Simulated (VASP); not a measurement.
# MgO2 (R-3m) in VASP: notebook, part 2 of 2

VASP 6.6.1. Earlier steps stand in the parts before.

## (5) Single point, PBEsol (strain +0.015 along x and y, +0.015 along z)

File INCAR:

```
SYSTEM = MgO2
PREC     = Accurate       ! precision mode
ENCUT    = 520            ! plane-wave cutoff, eV
EDIFF    = 1E-6           ! SCF threshold, eV
ISMEAR   = 0              ! smearing method
SIGMA    = 0.05           ! smearing width, eV
LREAL    = .False.        ! projectors in reciprocal space
LASPH    = .True.         ! aspherical terms in the spheres
NELM     = 100            ! most SCF steps
ALGO     = Normal         ! electronic algorithm
ISIF     = 2              ! what is computed and relaxed
LWAVE    = .False.        ! write WAVECAR
LCHARG   = .False.        ! write CHGCAR
GGA      = PS             ! functional
NBANDS   = 14             ! bands
```

File KPOINTS:

```
Automatic mesh
0
Gamma
  12 12 12
  0 0 0
```

File POSCAR:

```
MgO2
1.0
    1.6288324313      0.9404068427      3.5463885580
   -1.6288324313      0.9404068427      3.5463885580
    0.0000000000     -1.8808136853      3.5463885580
Mg O
1 2
Direct
    0.0000000000      0.0000000000      0.0000000000
    0.4287860000      0.4287860000      0.4287860000
    0.5712140000      0.5712140000      0.5712140000
```

Potentials or basis: VASP PAW PBE potentials, release 64 (Mg, O).

Launch:

```
$ cat potpaw_PBE.64/Mg/POTCAR potpaw_PBE.64/O/POTCAR > POTCAR
$ mpirun -np 1 vasp_std > vasp.out
```

OUTCAR:

```text
SYSTEM = MgO2
   PREC = Accurate
   ENCUT = 520
   EDIFF = 1E-6
   ISMEAR = 0
   LREAL = .False.
   LASPH = .True.
   NELM = 100
   ISIF = 2
   GGA = PS

 ion  position               nearest neighbor table
   1  0.000  0.000  0.000-   3 2.14   3 2.14   2 2.14   2 2.14   3 2.14   2 2.14
   2  0.429  0.429  0.429-   3 1.52   1 2.14   1 2.14   1 2.14
   3  0.571  0.571  0.571-   2 1.52   1 2.14   1 2.14   1 2.14

  LATTYP: Found a trigonal (rhomboedric) cell.
 ALAT       =     4.0142660504
 COS(alpha) =     0.6707160927

  Lattice vectors:

 A1 = (   1.6288324313,   0.9404068427,   3.5463885580)
 A2 = (  -1.6288324313,   0.9404068427,   3.5463885580)
 A3 = (   0.0000000000,  -1.8808136853,   3.5463885580)

Analysis of symmetry for initial positions (statically):
=====================================================================
 Subroutine PRICEL returns:
 Original cell was already a primitive cell.

 Routine SETGRP: Setting up the symmetry group for a
 trigonal (rhombohedral) supercell.

 Subroutine GETGRP returns: Found 12 space group operations
 (whereof 12 operations were pure point group operations)
 out of a pool of 12 trial point group operations.

The static configuration has the point symmetry D_3d.
[... 182 lines left out ...]
     10      13.8266      0.00000
     11      15.6588      0.00000
     12      16.7215      0.00000
     13      16.7215      0.00000
     14      18.1625      0.00000
[... 377 lines left out ...]
      1     -18.1452      2.00000
      2     -12.5830      2.00000
      3      -4.2186      2.00000
      4      -3.2309      2.00000
      5      -1.6459      2.00000
      6       0.8181      2.00000
      7       1.1011      2.00000
      8       6.0610      0.00000
      9      11.1719      0.00000
     10      12.0463      0.00000
     11      14.3101      0.00000
     12      16.0622      0.00000
     13      16.2935      0.00000
     14      18.8909      0.00000

 [... further k-points ...]

------------------------ aborting loop because EDIFF is reached ----------------------------------------

  FORCE on cell =-STRESS in cart. coord.  units (eV):
  Direction    XX          YY          ZZ          XY          YZ          ZX
  --------------------------------------------------------------------------------------
  -------------------------------------------------------------------------------------
  Total       -1.6815337     -1.6815337     -2.6867730      0.0000000     -0.0000000      0.0000000
  in kB      -82.6582887    -82.6582887   -132.0723175      0.0000000     -0.0000000      0.0000000
  external PRESSURE =     -99.1296317 kB  Pullay stress =       0.0000000 kB

 VOLUME and BASIS-vectors are now :
 -----------------------------------------------------------------------------
  energy-cutoff  :      520.00
  volume of cell :       32.59
      direct lattice vectors                 reciprocal lattice vectors
     1.628832431  0.940406843  3.546388558     0.306968348  0.177228258  0.093992333
    -1.628832431  0.940406843  3.546388558    -0.306968348  0.177228258  0.093992333
     0.000000000 -1.880813685  3.546388558     0.000000000 -0.354456516  0.093992333

 POSITION                                       TOTAL-FORCE (eV/Angst)
 -----------------------------------------------------------------------------------
      0.00000      0.00000      0.00000         0.000000     -0.000000      0.000000
      0.00000      0.00000      4.56193        -0.000000      0.000000      0.330007
      0.00000      0.00000      6.07724        -0.000000     -0.000000     -0.330007
 -----------------------------------------------------------------------------------
    total drift:                                0.000000     -0.000000      0.000000

  FREE ENERGIE OF THE ION-ELECTRON SYSTEM (eV)
  ---------------------------------------------------
  free  energy   TOTEN  =       -17.1414719838 eV

  energy  without entropy=      -17.1414719838  energy(sigma->0) =      -17.14147198
```

It took 69 s on 1 thread of Intel Xeon Platinum 8488C (Sapphire Rapids), shared host; peak memory 0.23 GiB.

What came out:

- Free energy: -17.1415 eV
- Pressure: -9.9 GPa
- Largest force: 0.330 eV/Å
- Band gap on the k mesh: 1.95 eV

Forces in eV/Å, atoms in the order of the input:
```
Mg   0.000  0.000  0.000
O    0.000  0.000  0.330
O    0.000  0.000 -0.330
```

Levels at points of the mesh, in eV from the valence-band top:
```tsv
k point	band 4	band 5	band 6	band 7	band 8	band 9	band 10	band 11
(0.00, 0.00, 0.00)	-3.15	-3.15	-0.75	-0.75	4.31	4.55	11.62	13.45
(0.50, 0.00, 0.00)	-5.77	-3.46	-1.20	-1.07	3.88	8.34	9.75	12.16
(0.50, 0.50, 0.00)	-5.11	-4.12	-2.08	-0.11	3.21	7.63	10.64	11.80
(0.50, 0.50, 0.50)	-3.64	-3.64	0.00	0.00	1.95	4.86	8.87	13.78
```

Caveat: the cell differs from its parent crystal (strain +0.015 along x and y, +0.015 along z); the cell stands under tension; the PAW data sets were made with another functional, which shifts forces and pressure a little. A k mesh can miss the band edges.

## (6) The runs side by side

```csv
cell,gap on the mesh (eV),pressure (GPa),largest force (eV/Å)
"a = 3.890 Å, angles 50.3°, 3 atoms",2.81,-4.7,1.20
"a = 3.968 Å, angles 48.5°, 3 atoms",2.24,-7.6,0.05
"a = 3.935 Å, angles 49.7°, 3 atoms",2.56,-7.4,0.66
"a = 4.014 Å, angles 47.9°, 3 atoms",1.95,-9.9,0.33
```

Alike in all rows: task single point; level PBEsol; potentials or basis VASP PAW PBE potentials, release 64 (Mg, O); no spin polarisation; k mesh 12 × 12 × 12; cutoff (eV) 520; smearing gaussian 0.05 eV.

Caveats: the PAW data sets were made with another functional, which shifts forces and pressure a little; the cell stands under tension (at least some runs); the stress differs along the axes, from -11 to 8 GPa (at least some runs); the stress differs along the axes, from -11 to 0 GPa (at least some runs).

Total energies depend on the potentials used, so only differences within one code and one set of settings carry meaning.
